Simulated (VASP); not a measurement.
Here is a VASP 6.6.1 calculation.

Contents of INCAR:

```
ALGO     = Normal         # electronic algorithm
EDIFF    = 1E-6           # SCF threshold, eV
ENCUT    = 500            # plane-wave cutoff, eV
GGA      = PE             # functional
GGA_COMPAT= F            
ISIF     = 2              # what is computed and relaxed
ISMEAR   = 0              # smearing method
LASPH    = T              # aspherical terms in the spheres
LCHARG   = T              # write CHGCAR
LELF     = T              # ELF
LREAL    = F              # projectors in reciprocal space
LVHAR    = T            
LWAVE    = F              # write WAVECAR
NBANDS   = 55             # bands
NELM     = 120            # most SCF steps
PREC     = Accurate       # precision mode
SIGMA    = 0.15           # smearing width, eV
```

Contents of KPOINTS:

```
k-points
0
Gamma
  3 3 2
```

File POSCAR:

```
ZrWSe3
1.0
    4.9421689434      0.0000000000      0.0000000000
   -2.4710844717      4.2800438548      0.0000000000
    0.0000000000      0.0000000000      9.6626558284
Zr W Se
2 2 6
Direct
    0.3333333333      0.6666666667      0.2500000000
    0.6666666667      0.3333333333      0.7500000000
    0.0000000000      0.0000000000      0.2500000000
    0.0000000000      0.0000000000      0.7500000000
    0.0000000000      0.0000000000      0.0000000000
    0.0000000000      0.0000000000      0.5000000000
    0.3333333333      0.6666666667     -0.1055012801
    0.6666666667      0.3333333333      0.3944987199
    0.6666666667      0.3333333333      1.1055012801
    0.3333333333      0.6666666667      0.6055012801
```

Potentials or basis: VASP PAW PBE potentials, release 64 (Zr_sv, W_sv, Se).

Launch:

```bash
$ cat potpaw_PBE.64/Zr_sv/POTCAR potpaw_PBE.64/W_sv/POTCAR potpaw_PBE.64/Se/POTCAR > POTCAR
$ mpirun -np 1 vasp_std > vasp.out
```

**Question.** Predict the pressure.

**Answer.** 0.0 GPa.

**Question.** What does it give for the band gap on the k mesh?

**Answer.** Zero (bands 44 and 45 overlap by 0.75 eV).

Stress tensor (GPa, compression positive):
```
 0.05  0.00  0.00
 0.00  0.05  0.00
 0.00  0.00 -0.06
```

Caveat: the k points lie up to 0.49 Å⁻¹ apart, too coarse for converged energies and pressures of a metal; spin-orbit coupling is left out, which moves the levels of the heavy elements.

The PBE single point behind this (10 atoms in its input) took 2.3 min of wall time on one MPI rank of Intel Xeon (Emerald Rapids). The host was shared with other jobs, which can slow a run.
